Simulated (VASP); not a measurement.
A run of VASP 6.6.1 is set up as follows.

Contents of INCAR:

```
PREC = Accurate ; ENCUT = 500
EDIFF = 1E-6 ; ISMEAR = 0
SIGMA = 0.2 ; LREAL = F
LASPH = T ; NELM = 120
ALGO = Normal ; ISIF = 2
LWAVE = F ; LCHARG = F
GGA = PE ; NBANDS = 40
GGA_COMPAT = F
```

The input KPOINTS:

```
regular mesh
0
Gamma
  4 4 2
```

POSCAR

```
YTl4
1.0
    5.3795882551     -0.0000000033      0.0000000000
   -2.6897941247      4.6588600925      0.0000000000
    0.0000000000      0.0000000000      6.3520696865
Y Tl
1 4
Direct
    0.0000000000      0.0000000000      0.0000000000
    0.3333333333      0.6666666667      0.2549259518
    0.3333333333      0.6666666667      0.7450740482
    0.6666666667      0.3333333333      0.7450740482
    0.6666666667      0.3333333333      0.2549259518
```

Potentials or basis: VASP PAW PBE potentials, release 64 (Y_sv, Tl_d).

Command:

```sh
$ cat potpaw_PBE.64/Y_sv/POTCAR potpaw_PBE.64/Tl_d/POTCAR > POTCAR
$ mpirun -np 1 vasp_std > vasp.out
```

(1) What does it give for the band gap on the k mesh?

(2) Estimate the largest force.

Answers

(1) zero (an odd number of electrons rules out a gap without spin polarisation).

(2) 0.019 eV/Å.

Caveat: the k points lie up to 0.49 Å⁻¹ apart, too coarse for converged energies and pressures of a metal; spin-orbit coupling is left out, which moves the levels of the heavy elements.

Cost: the PBE single point behind this (5 atoms in its input) took 99 s (wall time) on one MPI rank of Intel Xeon 8481C. The host was shared with other jobs.
